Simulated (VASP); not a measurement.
# NaScTe2 (P1) in VASP: single point with r2SCAN

Aim: the single point of NaScTe2 with r2SCAN.

Everything below comes from runs of VASP 6.6.1. Logs are shortened: lines on timing, memory, paths and dates and some standing lists are left out, and cuts for length are marked.

### 1 The cell of the first run

The typed cell holds 16 atoms: a = 8.628 Å, b = 8.628 Å, c = 5.905 Å, α = 90.00°, β = 90.00°, γ = 90.00°.

### 2 Single point, r2SCAN

Contents of POSCAR:

```
NaScTe2
1.0
    8.6280810000      0.0000000000      0.0000000000
    0.0000000000      8.6280810000      0.0000000000
    0.0000000000      0.0000000000      5.9047920000
Na Te Sc
4 8 4
Direct
    0.0067641924      0.0050052845      0.0122271877
    0.0062521434      0.5034297893      0.0048547011
    0.4882944423      0.0029350675     -0.0070764559
    0.4974531417      0.4956190142      0.0006662385
   -0.0011730302     -0.0030297583      0.5010572769
    0.2540201002      0.2541837519      0.0004687718
    0.0037824170      0.4980085375      0.4968317258
    0.2477038637      0.7466022862     -0.0019883850
    0.5020880078      0.0003295055      0.5030627666
    0.7452161147      0.2523840469     -0.0010659139
    0.5013001153      0.4993741946      0.5045075254
    0.7513697426      0.7518746057     -0.0032463464
    0.2474696285      0.2493629812      0.4900497765
    0.2531486434      0.7547779164      0.5100013684
    0.7434890794      0.2476788292      0.5004186430
    0.7444890700      0.7474975026      0.5049329426
```

Contents of INCAR.step1:

```
ALGO     = Normal         # electronic algorithm
EDIFF    = 1E-4           # SCF threshold, eV
ENCUT    = 520            # plane-wave cutoff, eV
GGA      = PE             # functional
ISMEAR   = -1             # smearing method
LASPH    = T              # aspherical terms in the spheres
LCHARG   = F              # write CHGCAR
LREAL    = Auto         
LWAVE    = T              # write WAVECAR
NBANDS   = 74             # bands
NELM     = 60             # most SCF steps
PREC     = Accurate       # precision mode
SIGMA    = 0.19           # smearing width, eV
```

Contents of INCAR.step2:

```
ALGO     = Normal         # electronic algorithm
EDIFF    = 1E-6           # SCF threshold, eV
ENCUT    = 520            # plane-wave cutoff, eV
ISIF     = 2              # what is computed and relaxed
ISMEAR   = -1             # smearing method
ISTART   = 1            
LASPH    = T              # aspherical terms in the spheres
LCHARG   = F              # write CHGCAR
LMIXTAU  = T            
LREAL    = Auto         
LWAVE    = F              # write WAVECAR
METAGGA  = R2SCAN         # meta-GGA
NBANDS   = 74             # bands
NELM     = 60             # most SCF steps
PREC     = Accurate       # precision mode
SIGMA    = 0.19           # smearing width, eV
```

Contents of KPOINTS:

```
k-points
0
Gamma
  2 2 2
```

Potentials or basis: VASP PAW PBE potentials, release 64 (Na_pv, Te, Sc_sv).

Command:

```bash
$ cat potpaw_PBE.64/Na_pv/POTCAR potpaw_PBE.64/Te/POTCAR potpaw_PBE.64/Sc_sv/POTCAR > POTCAR
$ cp INCAR.step1 INCAR
$ mpirun -np 1 vasp_std > vasp.out
$ cp INCAR.step2 INCAR
$ mpirun -np 1 vasp_std > vasp.out
```

OUTCAR:

```text
EDIFF = 1E-6
   ENCUT = 520
   ISIF = 2
   ISMEAR = -1
   ISTART = 1
   LASPH = T
   LREAL = Auto
   METAGGA = R2SCAN
   NELM = 60
   PREC = Accurate

 ion  position               nearest neighbor table
   1  0.007  0.005  0.012-   5 2.89   5 3.02   6 3.03   8 3.05  12 3.10  10 3.11
   2  0.006  0.503  0.005-   7 2.91   8 2.96   7 3.00   6 3.03  12 3.07  10 3.12
   3  0.488  0.003  0.993-   9 2.90   6 2.96   9 3.01   8 3.03  10 3.09  12 3.14
   4  0.497  0.496  0.001-  11 2.93   6 2.96  11 2.98  10 3.00   8 3.06  12 3.11
   5  0.999  0.997  0.501-   1 2.89   1 3.02  14 3.03  13 3.06  16 3.07  15 3.09
   6  0.254  0.254  0.000-  13 2.89   4 2.96   3 2.96  13 3.01   1 3.03   2 3.03
[... 8 lines left out ...]
  15  0.743  0.248  0.500-  10 2.94  10 2.96   9 2.98  11 3.01   5 3.09   7 3.12
  16  0.744  0.747  0.505-  12 2.90  11 3.00  12 3.00   9 3.02   5 3.07   7 3.11

  LATTYP: Found a simple tetragonal cell.
 ALAT       =     8.6280810000
 C/A-ratio  =     0.6843690967

  Lattice vectors:

 A1 = (   8.6280810000,   0.0000000000,   0.0000000000)
 A2 = (   0.0000000000,   8.6280810000,   0.0000000000)
 A3 = (   0.0000000000,   0.0000000000,   5.9047920000)

Analysis of symmetry for initial positions (statically):
=====================================================================
 Subroutine PRICEL returns:
 Original cell was already a primitive cell.

 Routine SETGRP: Setting up the symmetry group for a
 simple tetragonal supercell.

 Subroutine GETGRP returns: Found  1 space group operations
 (whereof  1 operations were pure point group operations)
 out of a pool of 16 trial point group operations.

The static configuration has the point symmetry C_1 .

Analysis of symmetry for dynamics (positions and initial velocities):
=====================================================================
 Subroutine PRICEL returns:
 Original cell was already a primitive cell.

 Routine SETGRP: Setting up the symmetry group for a
 simple tetragonal supercell.

 Subroutine GETGRP returns: Found  1 space group operations
 (whereof  1 operations were pure point group operations)
 out of a pool of 16 trial point group operations.

The dynamic configuration has the point symmetry C_1 .

 Subroutine INISYM returns: Found  1 space group operations
 (whereof  1 operations are pure point group operations),
 and found     1 'primitive' translations

----------------------------------------------------------------------------------------

                                     Primitive cell

  volume of cell :     439.5750

  direct lattice vectors                    reciprocal lattice vectors
     8.628081000  0.000000000  0.000000000     0.115900627  0.000000000  0.000000000
     0.000000000  8.628081000  0.000000000     0.000000000  0.115900627  0.000000000
     0.000000000  0.000000000  5.904792000     0.000000000  0.000000000  0.169353976

  length of vectors
     8.628081000  8.628081000  5.904792000     0.115900627  0.115900627  0.169353976

  position of ions in fractional coordinates (direct lattice)
     0.006764192  0.005005285  0.012227188
     0.006252143  0.503429789  0.004854701
     0.488294442  0.002935067  0.992923544
     0.497453142  0.495619014  0.000666239
     0.998826970  0.996970242  0.501057277
     0.254020100  0.254183752  0.000468772
[... 8 lines left out ...]
     0.743489079  0.247678829  0.500418643
     0.744489070  0.747497503  0.504932943

  ion indices of the primitive-cell ions
   primitive index   ion index
                 1           1
                 2           2
                 3           3
                 4           4
                 5           5
                 6           6
[... 8 lines left out ...]
                15          15
                16          16

----------------------------------------------------------------------------------------

 KPOINTS: k-points

Automatic generation of k-mesh.
 Grid dimensions read from file:
 generate k-points for:    2    2    2

 Generating k-lattice:

  Cartesian coordinates                     Fractional coordinates (reciprocal lattice)
     0.057950314  0.000000000  0.000000000     0.500000000  0.000000000  0.000000000
     0.000000000  0.057950314  0.000000000     0.000000000  0.500000000  0.000000000
     0.000000000  0.000000000  0.084676988     0.000000000  0.000000000  0.500000000

  Length of vectors
     0.057950314  0.057950314  0.084676988

  Shift w.r.t. Gamma in fractional coordinates (k-lattice)
     0.000000000  0.000000000  0.000000000

 Subroutine IBZKPT returns following result:
 ===========================================

 Found      8 irreducible k-points:

 Following reciprocal coordinates:
            Coordinates               Weight
  0.000000  0.000000  0.000000      1.000000
  0.500000  0.000000  0.000000      1.000000
  0.000000  0.500000  0.000000      1.000000
  0.500000  0.500000  0.000000      1.000000
  0.000000  0.000000  0.500000      1.000000
  0.500000  0.000000  0.500000      1.000000
  0.000000  0.500000  0.500000      1.000000
  0.500000  0.500000  0.500000      1.000000
   k-points           NKPTS =      8   k-points in BZ     NKDIM =      8   number of bands    NBANDS=     74
   number of dos      NEDOS =    301   number of ions     NIONS =     16
   total plane-waves  NPLWV = 196608
   dimension x,y,z NGX =    64 NGY =   64 NGZ =   48
   dimension x,y,z NGXF=   128 NGYF=  128 NGZF=   96
   ions per type =               4   8   4
   NGX,Y,Z   is equivalent  to a cutoff of  12.33, 12.33, 13.51 a.u.
   NGXF,Y,Z  is equivalent  to a cutoff of  24.66, 24.66, 27.03 a.u.
 SYSTEM =  unknown system
   PREC   = accura    normal or accurate (medium, high low for compatibility)
   ISTART =      1    job   : 0-new  1-cont  2-samecut
   ICHARG =      0    charge: 1-file 2-atom 10-const
   ISPIN  =      1    spin polarized calculation?
   LNONCOLLINEAR =      F non collinear calculations
   LSORBIT =      F    spin-orbit coupling
   LASPH  =      T    aspherical Exc in radial PAW
   ENCUT  =  520.0 eV  38.22 Ry    6.18 a.u.  16.04 16.04 10.98*2*pi/ulx,y,z
   NELM   =     60;   NELMIN=  2; NELMDL=  0     # of ELM steps
   EDIFF  = 0.1E-05   stopping-criterion for ELM
   LREAL  =      T    real-space projection
   EDIFFG = 0.1E-04   stopping-criterion for IOM
   NSW    =      0    number of steps for IOM
   IBRION =     -1    ionic relax: 0-MD 1-quasi-New 2-CG
   NFREE  =      0    steps in history (QN), initial steepest desc. (CG)
   ISIF   =      2    stress and relaxation
   ISYM   =      2    0-nonsym 1-usesym 2-fastsym
   POTIM  = 0.5000    time-step for ionic-motion
   TEBEG  =    0.0;   TEEND  =   0.0 temperature during run
   PSTRESS=    0.0 pullay stress
   NELECT =     120.0000    total number of electrons
   NUPDOWN=      -1.0000    fix difference up-down
   EMIN   =  10.00;   EMAX   =-10.00  energy-range for DOS
   EFERMI =   0.00;   METHOD = LEGACY
   ISMEAR =    -1;   SIGMA  =   0.19  broadening in eV -4-tet -1-fermi 0-gaus
   EFERMI_NEDOS =   21; number of points for ismear=-14 and -15
   IALGO  =     38    algorithm
   IMIX   =      4    mixing-type and parameters
     AMIX     =   0.40;   BMIX     =  1.00
     AMIX_MAG =   1.60;   BMIX_MAG =  1.00
  volume/ion in A,a.u.               =      27.47       185.40
  Fermi-wavevector in a.u.,A,eV,Ry     =   1.061999  2.006888 15.345229  1.127843
  Thomas-Fermi vector in A             =   2.197435
   LORBIT       =      0    0 simple, 1 ext, 2 COOP (PROOUT), +10 PAW based schemes
   METAGGA = R2SCAN    functional components
   LHFCALC =     F    Hartree Fock is set to
   AEXX    =    0.0000 exact exchange contribution
   IVDW    =     0    specifies the selected vdW correction
   LEPSILON=     F    determine dielectric tensor
   LRPA    =     F    only Hartree local field effects (RPA)
 non-spin polarized calculation
  energy-cutoff  :      520.00
  volume of cell :      439.58
 maximum number of plane-waves:     11960
   NGX = 33   NGY = 33   NGZ = 21

 number of electron     120.0000023 magnetization

 Free energy of the ion-electron system (eV)
  ---------------------------------------------------
  ext. energy  EPLUGINS =         0.00000000
  ---------------------------------------------------
  free energy    TOTEN  =      -282.17152811 eV

  energy without entropy =     -281.66792288  energy(sigma->0) =     -281.91972549

 E-fermi :   4.5201     XC(G=0):  -9.5937

 val. band max:        4.4718301506   @ k =   0.0000   0.0000   0.0000
 cond. band min:       4.8858446366   @ k =   0.0000   0.0000   0.0000
 fundamental gap:      0.4140144860
 Fermi energy:         4.5200653507

 k-point     1 :       0.0000    0.0000    0.0000
  band No.  band energies     occupation
      1     -48.5503      2.00000
      2     -48.5444      2.00000
      3     -48.5444      2.00000
      4     -48.5333      2.00000
      5     -26.1903      2.00000
      6     -26.1858      2.00000
[... 64 lines left out ...]
     71       5.9042      0.00137
     72       5.9097      0.00133

 k-point     2 :       0.5000    0.0000    0.0000
  band No.  band energies     occupation
      1     -48.5503      2.00000
      2     -48.5444      2.00000
      3     -48.5444      2.00000
      4     -48.5333      2.00000
      5     -26.1892      2.00000
      6     -26.1821      2.00000
[... 64 lines left out ...]
     71       5.9721      0.00096
     72       6.0230      0.00073

 k-point     3 :       0.0000    0.5000    0.0000
  band No.  band energies     occupation
      1     -48.5503      2.00000
      2     -48.5444      2.00000
      3     -48.5444      2.00000
      4     -48.5333      2.00000
      5     -26.1892      2.00000
      6     -26.1828      2.00000
[... 364 lines left out ...]
     71       6.4121      0.00009
     72       6.4380      0.00008

 k-point     8 :       0.5000    0.5000    0.5000
  band No.  band energies     occupation
      1     -48.5504      2.00000
      2     -48.5445      2.00000
      3     -48.5445      2.00000
      4     -48.5333      2.00000
      5     -26.1869      2.00000
      6     -26.1803      2.00000
[... 64 lines left out ...]
     71       6.2199      0.00026
     72       6.2296      0.00025
 [bands above 72 left out]

------------------------ aborting loop because EDIFF is reached ----------------------------------------

  FORCE on cell =-STRESS in cart. coord.  units (eV):
  Direction    XX          YY          ZZ          XY          YZ          ZX
  --------------------------------------------------------------------------------------
  -------------------------------------------------------------------------------------
  Total       -0.3734313     -0.2907490      3.1312281      0.0756306     -0.0321506     -0.0689768
  in kB       -1.3610945     -1.0597315     11.4128013      0.2756610     -0.1171836     -0.2514088
  external PRESSURE =       2.9973251 kB  Pullay stress =       0.0000000 kB

 VOLUME and BASIS-vectors are now :
 -----------------------------------------------------------------------------
  energy-cutoff  :      520.00
  volume of cell :      439.58
      direct lattice vectors                 reciprocal lattice vectors
     8.628081000  0.000000000  0.000000000     0.115900627  0.000000000  0.000000000
     0.000000000  8.628081000  0.000000000     0.000000000  0.115900627  0.000000000
     0.000000000  0.000000000  5.904792000     0.000000000  0.000000000  0.169353976

 POSITION                                       TOTAL-FORCE (eV/Angst)
 -----------------------------------------------------------------------------------
      0.05836      0.04319      0.07220        -0.141360     -0.005273     -0.282238
      0.05394      4.34363      0.02867        -0.226191     -0.107157     -0.187288
      4.21304      0.02532      5.86301         0.206726     -0.089051      0.256255
      4.29207      4.27624      0.00393         0.078788      0.208815      0.107201
      8.61796      8.60194      2.95864         0.048604      0.106008      0.235500
      2.19171      2.19312      0.00277        -0.158351     -0.075711     -0.025152
[... 8 lines left out ...]
      6.41488      2.13699      2.95487         0.229208      0.070346      0.003631
      6.42351      6.44947      2.98152         0.138049     -0.073526     -0.047683
 -----------------------------------------------------------------------------------
    total drift:                               -0.074413      0.059657      0.042794

  FREE ENERGIE OF THE ION-ELECTRON SYSTEM (eV)
  ---------------------------------------------------
  free  energy   TOTEN  =      -282.1715281050 eV

  energy  without entropy=     -281.6679228787  energy(sigma->0) =     -281.91972549
```

Run time: 19 min. Hardware: 1 thread of Intel Xeon 6975P-C (Granite Rapids), shared host; peak memory 0.57 GiB.

Results:

```
Free energy            : -282.1715 eV
Pressure               : 0.3 GPa
Largest force          : 0.341 eV/Å
Band gap on the k mesh : zero (bands 60 and 61 overlap by 0.01 eV)
```

Forces in eV/Å, atoms in the order of the input:
```
Na  -0.141 -0.005 -0.282
Na  -0.226 -0.107 -0.187
Na   0.207 -0.089  0.256
Na   0.079  0.209  0.107
Te   0.049  0.106  0.235
Te  -0.158 -0.076 -0.025
Te  -0.125  0.008  0.194
Te   0.130  0.106  0.078
Te  -0.104 -0.064 -0.286
Te   0.211 -0.103  0.031
Te  -0.052  0.039 -0.147
Te  -0.040  0.044  0.081
Sc  -0.115  0.013  0.038
Sc  -0.081 -0.077 -0.049
Sc   0.229  0.070  0.004
Sc   0.138 -0.074 -0.048
```

Stress tensor (GPa, compression positive):
```
-0.14  0.03 -0.03
 0.03 -0.11 -0.01
-0.03 -0.01  1.14
```

Levels at points of the mesh, in eV from the Fermi level:
```
           k point  band 57  band 58  band 59  band 60  band 61  band 62  band 63  band 64
(0.00, 0.00, 0.00)    -0.46    -0.29    -0.17    -0.08    -0.05     0.37     0.37     0.71
(0.50, 0.00, 0.00)    -1.13    -1.08    -0.50    -0.37     0.63     0.74     0.77     0.81
(0.00, 0.50, 0.00)    -1.15    -1.06    -0.45    -0.41     0.66     0.72     0.76     0.81
(0.50, 0.50, 0.00)    -0.99    -0.95    -0.92    -0.90     0.67     0.68     0.70     0.71
(0.00, 0.00, 0.50)    -0.81    -0.80    -0.56    -0.56    -0.09     0.71     1.34     1.42
(0.50, 0.00, 0.50)    -0.98    -0.87    -0.80    -0.73     0.64     0.77     1.51     1.52
(0.00, 0.50, 0.50)    -0.94    -0.91    -0.78    -0.75     0.67     0.73     1.51     1.52
(0.50, 0.50, 0.50)    -0.59    -0.55    -0.54    -0.51     1.23     1.25     1.28     1.31
```

Caveat: the k points lie up to 0.53 Å⁻¹ apart; the atoms stand as in a frame of molecular dynamics; semilocal functionals underestimate gaps, and a narrow one can read as zero; the PAW data sets were made with another functional, which shifts forces and pressure a little; spin-orbit coupling is left out, which moves the levels of the heavy elements.

The gap in the log of VASP goes by the Fermi energy; the results here count the filled bands.